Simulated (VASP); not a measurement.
# CdCSe3 in VASP: single point with PBE

Aim: the single point of CdCSe3 with PBE.

All numbers are computed with VASP 6.6.1; they aren't measurements. Logs are shortened: lines on timing, memory, paths and dates and some standing lists are left out, and cuts for length are marked.

### Step 1. The cell of the first run

The typed cell holds 10 atoms: a = 6.307 Å, b = 6.307 Å, c = 7.523 Å, α = 65.22°, β = 90.00°, γ = 60.00°.

### Step 2. Single point, PBE

POSCAR reads:

```
CdCSe3
1.0
    3.1533010000      5.4616760000      0.0000000000
   -3.1533010000      5.4616760000      0.0000000000
   -3.1533010000      1.8205550000      6.5828910000
Cd C Se
2 2 6
Direct
    0.3291000000      0.3418000000      0.9873000000
    0.6712800000      0.6574400000      0.0139400000
    0.0567000000      0.8866000000      0.1700000000
    0.9424000000      0.1152000000      0.8271000000
    0.7651000000      0.1362000000      0.2603000000
    0.0987000000      0.5048000000      0.2603000000
    0.3965000000      0.8384000000      0.2603000000
    0.2303000000      0.8648000000      0.7413000000
    0.9049000000      0.4890000000      0.7413000000
    0.6061000000      0.1636000000      0.7413000000
```

INCAR.step1 reads:

```
SYSTEM = CdCSe3
PREC = Accurate
ENCUT = 520
EDIFF = 1E-6
ISMEAR = -1
SIGMA = 0.1
LREAL = .False.
LASPH = .True.
NELM = 120
ALGO = Normal
ISIF = 2
LWAVE = .False.
LCHARG = .True.
GGA = PE
NBANDS = 45
GGA_COMPAT = .False.
NEDOS = 2001
LORBIT = 11
KPAR = 4
```

KPOINTS.step1 reads:

```
Automatic mesh
0
Gamma
  6 6 6
  0 0 0
```

INCAR.step2 reads:

```
SYSTEM = CdCSe3
PREC = Accurate
ENCUT = 520
EDIFF = 1E-6
ISMEAR = -5
SIGMA = 0.1
LREAL = .False.
LASPH = .True.
NELM = 120
ALGO = Normal
ISIF = 2
LWAVE = .False.
LCHARG = .False.
GGA = PE
LORBIT = 10
NEDOS = 1001
ICHARG = 11
GGA_COMPAT = .False.
KPAR = 4
```

KPOINTS.step2 reads:

```
Automatic mesh
0
Gamma
  9 9 9
  0 0 0
```

Potentials or basis: VASP PAW PBE potentials, release 64 (Cd, C, Se).

Launch:

```console
> cat potpaw_PBE.64/Cd/POTCAR potpaw_PBE.64/C/POTCAR potpaw_PBE.64/Se/POTCAR > POTCAR
> cp INCAR.step1 INCAR
> cp KPOINTS.step1 KPOINTS
> mpirun -np 4 vasp_std > vasp.out
> cp INCAR.step2 INCAR
> cp KPOINTS.step2 KPOINTS
> mpirun -np 4 vasp_std > vasp.out
```

OUTCAR:

```text
SYSTEM = CdCSe3
   PREC = Accurate
   ENCUT = 520
   EDIFF = 1E-6
   ISMEAR = -5
   LREAL = .False.
   LASPH = .True.
   NELM = 120
   ISIF = 2
   GGA = PE
   LORBIT = 10
   ICHARG = 11

 ion  position               nearest neighbor table
   1  0.329  0.342  0.987-   9 2.74  10 2.74   8 2.74   5 2.77   6 2.77   7 2.77   2 3.64   2 3.65
                             2 3.65
   2  0.671  0.657  0.014-   7 2.75   6 2.75   5 2.75  10 2.79   8 2.79   9 2.79   1 3.64   1 3.65
                             1 3.65
   3  0.057  0.887  0.170-   6 2.08   7 2.08   5 2.08
   4  0.942  0.115  0.827-   8 2.05  10 2.05   9 2.05
   5  0.765  0.136  0.260-   3 2.08   2 2.75   1 2.77
   6  0.099  0.505  0.260-   3 2.08   2 2.75   1 2.77
   7  0.397  0.838  0.260-   3 2.08   2 2.75   1 2.77
   8  0.230  0.865  0.741-   4 2.05   1 2.74   2 2.79
   9  0.905  0.489  0.741-   4 2.05   1 2.74   2 2.79
  10  0.606  0.164  0.741-   4 2.05   1 2.74   2 2.79

  LATTYP: Found a trigonal (rhomboedric) cell.
 ALAT       =     7.5227775205
 COS(alpha) =     0.6485978483

  Lattice vectors:

 A1 = (   3.1533010000,   1.8205550000,   6.5828910000)
 A2 = (  -3.1533010000,   1.8205550000,   6.5828910000)
 A3 = (   0.0000000000,  -3.6411210000,   6.5828910000)

Analysis of symmetry for initial positions (statically):
=====================================================================
 Subroutine PRICEL returns:
 Original cell was already a primitive cell.

 Routine SETGRP: Setting up the symmetry group for a
 trigonal (rhombohedral) supercell.

 Subroutine GETGRP returns: Found  1 space group operations
 (whereof  1 operations were pure point group operations)
 out of a pool of 12 trial point group operations.

The static configuration has the point symmetry C_1 .

Analysis of symmetry for dynamics (positions and initial velocities):
=====================================================================
 Subroutine PRICEL returns:
 Original cell was already a primitive cell.

 Routine SETGRP: Setting up the symmetry group for a
 trigonal (rhombohedral) supercell.

 Subroutine GETGRP returns: Found  1 space group operations
 (whereof  1 operations were pure point group operations)
 out of a pool of 12 trial point group operations.

The dynamic configuration has the point symmetry C_1 .

 Subroutine INISYM returns: Found  1 space group operations
 (whereof  1 operations are pure point group operations),
 and found     1 'primitive' translations

----------------------------------------------------------------------------------------

                                     Primitive cell

  volume of cell :     226.7452

  direct lattice vectors                    reciprocal lattice vectors
     3.153301000  5.461676000  0.000000000     0.158563994  0.091546990  0.050636365
    -3.153301000  5.461676000  0.000000000    -0.158563994  0.091546990 -0.101272576
    -3.153301000  1.820555000  6.582891000     0.000000000  0.000000000  0.151908941

  length of vectors
     6.306600663  6.306600663  7.522777520     0.189966926  0.209235576  0.151908941

  position of ions in fractional coordinates (direct lattice)
     0.329100000  0.341800000  0.987300000
     0.671280000  0.657440000  0.013940000
     0.056700000  0.886600000  0.170000000
     0.942400000  0.115200000  0.827100000
     0.765100000  0.136200000  0.260300000
     0.098700000  0.504800000  0.260300000
     0.396500000  0.838400000  0.260300000
     0.230300000  0.864800000  0.741300000
     0.904900000  0.489000000  0.741300000
     0.606100000  0.163600000  0.741300000

  ion indices of the primitive-cell ions
   primitive index   ion index
                 1           1
                 2           2
                 3           3
                 4           4
                 5           5
                 6           6
                 7           7
                 8           8
                 9           9
                10          10

----------------------------------------------------------------------------------------

 KPOINTS: Automatic mesh

Automatic generation of k-mesh.
 Grid dimensions read from file:
 generate k-points for:    9    9    9

 Generating k-lattice:

  Cartesian coordinates                     Fractional coordinates (reciprocal lattice)
     0.017618222  0.010171888  0.005626263     0.111111111 -0.000000000 -0.000000000
    -0.017618222  0.010171888 -0.011252508    -0.000000000  0.111111111  0.000000000
     0.000000000  0.000000000  0.016878771     0.000000000  0.000000000  0.111111111

  Length of vectors
     0.021107436  0.023248397  0.016878771

  Shift w.r.t. Gamma in fractional coordinates (k-lattice)
     0.000000000  0.000000000  0.000000000

 TETIRR: Found   2184 inequivalent tetrahedra from     4374

 Subroutine IBZKPT returns following result:
 ===========================================

 Found    365 irreducible k-points:

 Following reciprocal coordinates:
            Coordinates               Weight
  0.000000  0.000000  0.000000      1.000000
  0.111111  0.000000 -0.000000      2.000000
  0.111111  0.111111 -0.000000      2.000000
 -0.000000 -0.111111 -0.111111      2.000000
  0.222222  0.000000 -0.000000      2.000000
  0.222222  0.222222  0.000000      2.000000
[... 16 lines left out ...]
 -0.111111 -0.333333 -0.222222      2.000000
 -0.111111  0.222222  0.222222      2.000000
 [... further k-points ...]
   k-points           NKPTS =    365   k-points in BZ     NKDIM =    365   number of bands    NBANDS=     40
   number of dos      NEDOS =   1001   number of ions     NIONS =     10
   total plane-waves  NPLWV = 129024
   dimension x,y,z NGX =    48 NGY =   48 NGZ =   56
   dimension x,y,z NGXF=    96 NGYF=   96 NGZF=  112
   ions per type =               2   2   6
   NGX,Y,Z   is equivalent  to a cutoff of  12.65, 12.65, 12.38 a.u.
   NGXF,Y,Z  is equivalent  to a cutoff of  25.31, 25.31, 24.75 a.u.
 SYSTEM =  CdCSe3
   PREC   = accura    normal or accurate (medium, high low for compatibility)
   ISTART =      0    job   : 0-new  1-cont  2-samecut
   ICHARG =     11    charge: 1-file 2-atom 10-const
   ISPIN  =      1    spin polarized calculation?
   LNONCOLLINEAR =      F non collinear calculations
   LSORBIT =      F    spin-orbit coupling
   LASPH  =      T    aspherical Exc in radial PAW
   ENCUT  =  520.0 eV  38.22 Ry    6.18 a.u.  11.73 11.73 13.99*2*pi/ulx,y,z
   NELM   =    120;   NELMIN=  2; NELMDL=  0     # of ELM steps
   EDIFF  = 0.1E-05   stopping-criterion for ELM
   LREAL  =      F    real-space projection
   EDIFFG = 0.1E-04   stopping-criterion for IOM
   NSW    =      0    number of steps for IOM
   IBRION =     -1    ionic relax: 0-MD 1-quasi-New 2-CG
   NFREE  =      0    steps in history (QN), initial steepest desc. (CG)
   ISIF   =      2    stress and relaxation
   ISYM   =      2    0-nonsym 1-usesym 2-fastsym
   POTIM  = 0.5000    time-step for ionic-motion
   TEBEG  =    0.0;   TEEND  =   0.0 temperature during run
   PSTRESS=    0.0 pullay stress
   NELECT =      68.0000    total number of electrons
   NUPDOWN=      -1.0000    fix difference up-down
   EMIN   =  10.00;   EMAX   =-10.00  energy-range for DOS
   EFERMI =   0.00;   METHOD = LEGACY
   ISMEAR =    -5;   SIGMA  =   0.10  broadening in eV -4-tet -1-fermi 0-gaus
   EFERMI_NEDOS =   21; number of points for ismear=-14 and -15
   IALGO  =     38    algorithm
   IMIX   =      4    mixing-type and parameters
     AMIX     =   0.40;   BMIX     =  1.00
     AMIX_MAG =   1.60;   BMIX_MAG =  1.00
  volume/ion in A,a.u.               =      22.67       153.02
  Fermi-wavevector in a.u.,A,eV,Ry     =   1.095801  2.070764 16.337609  1.200780
  Thomas-Fermi vector in A             =   2.232132
   LORBIT       =     10    0 simple, 1 ext, 2 COOP (PROOUT), +10 PAW based schemes
   GGA     = PE    functional components
   LHFCALC =     F    Hartree Fock is set to
   AEXX    =    0.0000 exact exchange contribution
   IVDW    =     0    specifies the selected vdW correction
   LEPSILON=     F    determine dielectric tensor
   LRPA    =     F    only Hartree local field effects (RPA)
 non-spin polarized calculation
 Fermi weights with tetrahedron method with Bloechl corrections
  energy-cutoff  :      520.00
  volume of cell :      226.75
 maximum number of plane-waves:      6141

 number of electron      67.9999992 magnetization

 Free energy of the ion-electron system (eV)
  ---------------------------------------------------
  ext. energy  EPLUGINS =         0.00000000
  ---------------------------------------------------
  free energy    TOTEN  =       -37.21430871 eV

  energy without entropy =      -37.21430871  energy(sigma->0) =      -37.21430871

 E-fermi :   2.2611     XC(G=0):  -9.4078

 val. band max:        2.3079077557   @ k =  -0.1111   0.4444  -0.3333
 cond. band min:       2.2315912923   @ k =  -0.2222  -0.4444   0.4444
 fundamental gap:     -0.0763164634
 Fermi energy:         2.2610696688

 k-point     1 :       0.0000    0.0000    0.0000
  band No.  band energies     occupation
      1     -12.4779      2.00000
      2     -11.6351      2.00000
      3     -10.1791      2.00000
      4     -10.1788      2.00000
      5     -10.0028      2.00000
      6     -10.0026      2.00000
[... 32 lines left out ...]
     39       6.1562      0.00000
[... 988 lines left out ...]
     39       5.7190      0.00000
     40       6.0352      0.00000

 [... further k-points ...]

------------------------ aborting loop because EDIFF is reached ----------------------------------------

  FORCE on cell =-STRESS in cart. coord.  units (eV):
  Direction    XX          YY          ZZ          XY          YZ          ZX
  --------------------------------------------------------------------------------------
  -------------------------------------------------------------------------------------
  Total       -6.5922186     -6.5859436     -1.5050661     -0.0086851     -0.0008184      0.0008397
  in kB      -46.5805019    -46.5361626    -10.6347710     -0.0613691     -0.0057828      0.0059332
  external PRESSURE =     -34.5838118 kB  Pullay stress =       0.0000000 kB

 VOLUME and BASIS-vectors are now :
 -----------------------------------------------------------------------------
  energy-cutoff  :      520.00
  volume of cell :      226.75
      direct lattice vectors                 reciprocal lattice vectors
     3.153301000  5.461676000  0.000000000     0.158563994  0.091546990  0.050636365
    -3.153301000  5.461676000  0.000000000    -0.158563994  0.091546990 -0.101272576
    -3.153301000  1.820555000  6.582891000     0.000000000  0.000000000  0.151908941

 POSITION                                       TOTAL-FORCE (eV/Angst)
 -----------------------------------------------------------------------------------
     -3.15330      5.46167      6.49929         0.000563      0.000037     -0.016374
     -0.00032      7.28242      0.09177         0.001087     -0.000949     -0.028129
     -3.15299      5.46149      1.11909        -0.002741      0.001171     -0.302952
      0.00032      7.28205      5.44471        -0.002694      0.002144      0.527397
      1.16231      5.39650      1.71353         1.858878      0.050382     -0.157366
     -2.10136      3.77001      1.71353        -0.972269      1.583665     -0.156945
     -2.21425      7.21851      1.71353        -0.884524     -1.636302     -0.156016
     -4.33831      7.33066      4.87990        -1.656527      0.025556      0.096076
     -1.02608      8.96261      4.87990         0.807491     -1.449612      0.098093
     -0.94221      5.55343      4.87990         0.850737      1.423908      0.096215
 -----------------------------------------------------------------------------------
    total drift:                               -0.000141      0.000114      0.000540

  FREE ENERGIE OF THE ION-ELECTRON SYSTEM (eV)
  ---------------------------------------------------
  free  energy   TOTEN  =       -37.2143087078 eV

  energy  without entropy=      -37.2143087078  energy(sigma->0) =      -37.21430871

 total charge

# of ion       s       p       d       tot
------------------------------------------
    1        0.436   0.327   9.542  10.305
    2        0.434   0.320   9.543  10.297
    3        0.877   1.252   0.000   2.128
    4        0.869   1.279   0.000   2.148
    5        1.490   2.215   0.039   3.745
    6        1.490   2.215   0.039   3.745
    7        1.490   2.215   0.039   3.745
    8        1.489   2.225   0.042   3.755
    9        1.489   2.225   0.042   3.756
   10        1.489   2.225   0.042   3.755
--------------------------------------------------
tot         11.554  16.499  19.327  47.380
```

It took 19 min on 4 MPI ranks of Intel Xeon Platinum 8259CL at 2.50GHz (Skylake/Cascade Lake), shared host; peak memory 2.4 GiB.

Results:

```
Valence electrons inside the program's atomic spheres : Cd 10.30; C 2.13, 2.15; Se 3.75, 3.76 (each value once)
```
